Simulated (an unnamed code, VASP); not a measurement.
One calculation of Al2H, two programs

```
Al H
1.0
    -1.79687    1.79687    2.94705
     1.79687   -1.79687    2.94705
     1.79687    1.79687   -2.94705
Al H
2 1
Direct
  0.59300 0.59300 0.00000
  0.40700 0.40700 0.00000
  0.00000 0.00000 0.00000
```

Alike in both runs: task relaxation of cell and atoms; functional PBE; k mesh 6 × 6 × 6; occupations gaussian, width 0.1 eV; no spin polarisation.

```csv
,VASP,unnamed code
version,VASP 6.6.1,unnamed code
potentials or method,"VASP PAW PBE potentials, release 64 (Al, H), cutoff 600 eV","scalar-relativistic, plane waves, PAW"
valence electrons in the cell,7,7
```

```csv
,VASP,unnamed code,unnamed code less VASP
"gap on the k mesh at the Fermi level, each at its own relaxed structure (eV)",none,none,-
relaxed volume (Å³/atom),14.75,15.88,+1.128
relaxed length of the cell vector where the two differ most in proportion (Å),5.814,4.208,-1.6058
```

A gap of «none» marks a metal or a gap that the smearing closes. One of these differences is far larger than is usual between the two programs; its cause wasn't traced.

The k mesh is coarse, so the values compare programs but aren't converged. Noted on VASP's run: the volume moved by over 15 %.

Time and hardware:

|  | VASP | unnamed code |
| --- | --- | --- |
| wall time | not given | 7.4 s |
| run on | 1 core | 1 thread |
| processor | Intel Xeon 8259CL | Intel Xeon 6975P-C (Granite Rapids) |
| launch command | `mpirun -np 1 vasp_std > vasp.out` | `dft run input.yaml --threads 1 --pin off --max-ram 2560MiB --backend cpu --events-out ev --progress --plain --runs-dir out` |

Each run was timed once on a host shared with other jobs, which can slow it. The unnamed code's time covers its whole relaxation, of 15 steps. The unnamed code was a development build. These times show the scale of the cost.
